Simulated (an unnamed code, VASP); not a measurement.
Y3Zr2F in VASP and in the unnamed code

Contents of INCAR:

```
PREC = Accurate
ENCUT = 1350
EDIFF = 1E-7
ISMEAR = 0
SIGMA = 0.1
LREAL = F
LASPH = T
NELM = 120
ALGO = Normal
ISIF = 3
LWAVE = F
LCHARG = F
GGA = PE
IBRION = 2
NSW = 90
EDIFFG = -0.04
GGA_COMPAT = F
NELMIN = 4
```

File KPOINTS:

```
Automatic mesh
0
Gamma
  6 6 4
```

The input POSCAR:

```
Y3Zr2F
1.0
    5.5613963000      0.0000000000      0.0000000000
   -2.7806981500      4.8163104700      0.0000000000
    0.0000000000      0.0000000000      4.0610497300
Y Zr F
3 2 1
Direct
    0.0000000000      0.5000000000      0.5000000000
    0.5000000000      0.0000000000      0.5000000000
    0.5000000000      0.5000000000      0.5000000000
    0.3333333300      0.6666666700      0.0000000000
    0.6666666700      0.3333333300      0.0000000000
    0.0000000000      0.0000000000      0.0000000000
```

Input for the unnamed code:

```yaml
crystal:
  lattice:
    - [5.5613963, 0.0, 0.0]
    - [-2.78069815, 4.81631047, 0.0]
    - [0.0, 0.0, 4.06104973]
  atoms:
    - { symbol: "Y", position: [0.0, 0.5, 0.5] }
    - { symbol: "Y", position: [0.5, 0.0, 0.5] }
    - { symbol: "Y", position: [0.5, 0.5, 0.5] }
    - { symbol: Zr, position: [0.33333333, 0.66666667, 0.0] }
    - { symbol: Zr, position: [0.66666667, 0.33333333, 0.0] }
    - { symbol: F, position: [0.0, 0.0, 0.0] }
basis:
  ecutwfc: 420
kpoints:
  mp_grid: { grid: [6, 6, 4] }
hamiltonian:
  xc: pbe
scf:
  occupations: { method: gaussian, width: 0.1 }
  lower_state_search: "off"
output:
  forces: true
  stress: true
  eigenvalues: true
relax:
  adjacent_minimum: "off"
  f_tol: 0.04
  max_steps: 70
  cell: { stress_tol: 0.4 }
```

Change from the starting cell: species swapped into the TbGa2Co3 type (P6/mmm, No. 191).

Alike in both runs: task relaxation of cell and atoms; functional PBE; k mesh 6 × 6 × 4; occupations gaussian, width 0.1 eV; no spin polarisation.

|  | VASP | unnamed code |
| --- | --- | --- |
| version | VASP 6.6.1 | unnamed code |
| potentials or method | VASP PAW PBE potentials, release 64 (Y_sv, Zr_sv, F_h) | scalar-relativistic, plane waves, PAW |
| plane-wave cutoff (eV) | 1350 | 420 |
| valence electrons in the cell | 64 | 64 |

```csv
,VASP,unnamed code,unnamed code less VASP
"gap on the k mesh at the Fermi level, each at its own relaxed structure (eV)",none,none,-
relaxed volume (Å³/atom),30.87,32.57,+1.701
relaxed length of the cell vector where the two differ most in proportion (Å),5.359,4.747,-0.6113
```

A gap of «none» marks a metal or a gap that the smearing closes. One of these differences is far larger than is usual between the two programs; its cause wasn't traced.

The k mesh is coarse, so the values compare programs but aren't converged. Noted on VASP's run: the volume moved by over 15 %.

How long it took:

|  | VASP | unnamed code |
| --- | --- | --- |
| wall time | not given | 229 s |
| run on | 1 core | 1 thread |
| processor | Intel Xeon 6975P-C (Granite Rapids) | Intel Xeon at 2.5 GHz (Skylake/Cascade Lake) |
| launch command | `mpirun -np 1 vasp_std > vasp.out` | `dft run input.yaml --threads 1 --pin off --max-ram 2560MiB --backend cpu --events-out ev --progress --plain --runs-dir out` |

Each run was timed once on a host shared with other jobs, which can slow it. The unnamed code's time covers its whole relaxation, of 14 steps. The unnamed code was a development build. These times show the scale of the cost.
